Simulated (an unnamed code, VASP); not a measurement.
One calculation of KZnF3, two programs

Contents of INCAR:

```
PREC = Accurate
ENCUT = 600
EDIFF = 1E-7
ISMEAR = 0
SIGMA = 0.02
LREAL = F
LASPH = T
NELM = 100
ALGO = Normal
ISIF = 3
LWAVE = F
LCHARG = F
GGA = PE
IBRION = 2
NSW = 100
EDIFFG = -0.01
KPAR = 2
```

The input KPOINTS:

```
regular mesh
0
Gamma
  8 8 4
```

POSCAR

```
KZnF3
1.0
    1.6064229779     -5.5895130239      0.0000000000
    1.6064229779      5.5895130239      0.0000000000
    0.0000000000      0.0000000000      7.9131166993
K Zn F
2 2 6
Direct
    0.7444870876      0.2555129124      0.2500000000
    0.2555129124      0.7444870876      0.7500000000
    0.0000000000      0.0000000000      0.0000000000
    0.0000000000      0.0000000000      0.5000000000
    0.9468168731      0.0531831269      0.7500000000
    0.0531831269      0.9468168731      0.2500000000
    0.3817936187      0.6182063813      0.4559844777
    0.6182063813      0.3817936187      0.5440155223
    0.3817936187      0.6182063813      0.0440155223
    0.6182063813      0.3817936187      0.9559844777
```

Input for the unnamed code:

```yaml
crystal:
  lattice:
    - [1.6064229779, -5.5895130239, 0.0]
    - [1.6064229779, 5.5895130239, 0.0]
    - [0.0, 0.0, 7.9131166993]
  atoms:
    - { symbol: K, position: [0.7444870876, 0.2555129124, 0.25] }
    - { symbol: K, position: [0.2555129124, 0.7444870876, 0.75] }
    - { symbol: Zn, position: [0.0, 0.0, 0.0] }
    - { symbol: Zn, position: [0.0, 0.0, 0.5] }
    - { symbol: F, position: [0.9468168731, 0.0531831269, 0.75] }
    - { symbol: F, position: [0.0531831269, 0.9468168731, 0.25] }
    - { symbol: F, position: [0.3817936187, 0.6182063813, 0.4559844777] }
    - { symbol: F, position: [0.6182063813, 0.3817936187, 0.5440155223] }
    - { symbol: F, position: [0.3817936187, 0.6182063813, 0.0440155223] }
    - { symbol: F, position: [0.6182063813, 0.3817936187, 0.9559844777] }
basis:
  ecutwfc: 420
kpoints:
  mp_grid: { grid: [8, 8, 4] }
hamiltonian:
  xc: pbe
scf:
  occupations: { method: gaussian, width: 0.02 }
output:
  forces: true
  stress: true
  eigenvalues: true
relax:
  adjacent_minimum: "off"
  f_tol: 0.01
  max_steps: 80
  cell: { stress_tol: 0.05 }
```

Alike in both runs: task relaxation of cell and atoms; functional PBE; k mesh 8 × 8 × 4; occupations gaussian, width 0.02 eV; no spin polarisation.

|  | VASP | unnamed code |
| --- | --- | --- |
| version | VASP 6.6.1 | unnamed code |
| potentials or method | VASP PAW PBE potentials, release 64 (K_sv, Zn, F) | scalar-relativistic, plane waves, PAW |
| plane-wave cutoff (eV) | 600 | 420 |
| valence electrons in the cell | 84 | 84 |

VASP gave:

```
gap on the k mesh at the Fermi level, each at its own relaxed structure (eV)  : 4.16
relaxed volume (Å³/atom)                                                      : 14.20
relaxed length of the cell vector where the two differ most in proportion (Å) : 5.840
```

Question: Estimate the unnamed code's values.

Answer: gap on the k mesh at the Fermi level, each at its own relaxed structure (eV): 4.21; relaxed volume (Å³/atom): 14.20; relaxed length of the cell vector where the two differ most in proportion (Å): 5.849.

Run times:

|  | unnamed code | VASP |
| --- | --- | --- |
| wall time | 205 s | not given |
| run on | 1 thread | 2 cores (one MPI rank each) |
| processor | Intel Xeon Platinum 8259CL (Skylake/Cascade Lake) | Intel Xeon 6975P-C (Granite Rapids) |
| launch command | `dft run input.yaml --threads 1 --pin off --max-ram 2560MiB --backend cpu --events-out ev --progress --plain --runs-dir out` | `mpirun -np 2 vasp_std > vasp.out` |

Each time is that of a single run on a shared host, so it is rough. The unnamed code's time covers its whole relaxation, of 7 steps. The unnamed code was a development build. These times show the scale of the cost.
